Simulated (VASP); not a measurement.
Here is a VASP 6.6.1 calculation.

The input POSCAR:

```
FeO
1.0
    0.0000000000      1.9901541473      1.9901541473
    1.9901541473      0.0000000000      1.9901541473
    1.9901541473      1.9901541473      0.0000000000
Fe O
1 1
Direct
    0.0000000000      0.0000000000      0.0000000000
    0.5000000000      0.5000000000      0.5000000000
```

The input INCAR.step1:

```
  PREC = Accurate
  ENCUT = 520
  ISMEAR = -1
  SIGMA = 0.1
  LREAL = False
  LASPH = True
  NELM = 80
  NBANDS = 14
  GGA = PE
  ALGO = Normal
  EDIFF = 1E-4
  LWAVE = True
  LCHARG = False
```

File INCAR.step2:

```
  PREC = Accurate
  ENCUT = 520
  EDIFF = 1E-6
  ISMEAR = -1
  SIGMA = 0.1
  LREAL = False
  LASPH = True
  NELM = 80
  ALGO = Normal
  ISIF = 2
  LWAVE = False
  LCHARG = False
  METAGGA = R2SCAN
  LMIXTAU = True
  NBANDS = 14
  ISTART = 1
```

Contents of KPOINTS:

```
regular mesh
0
Gamma
  14 14 14
```

Potentials or basis: VASP PAW PBE potentials, release 64 (Fe, O).

Command:

```sh
$ cat potpaw_PBE.64/Fe/POTCAR potpaw_PBE.64/O/POTCAR > POTCAR
$ cp INCAR.step1 INCAR
$ mpirun -np 1 vasp_std > vasp.out
$ cp INCAR.step2 INCAR
$ mpirun -np 1 vasp_std > vasp.out
```

Q: Predict the pressure.

A: 25.1 GPa.

Q: Estimate the band gap on the k mesh.

A: Zero (bands 7 and 8 overlap by 0.20 eV).

Caveat: the cell stands under pressure; the PAW data sets were made with another functional, which shifts forces and pressure a little; the run has no spin polarisation; semilocal functionals often make such compounds metallic where correlation or magnetic order opens a gap, which also shifts bond lengths. With open d or f shells a metallic result of r2SCAN can be an artefact of self-interaction; +U or a hybrid may open a gap.

Run time: the r2SCAN single point behind this (2 atoms in its input) needed 33 s of wall time on one MPI rank of Intel Xeon 6975P-C (Granite Rapids). The host was shared with other jobs.
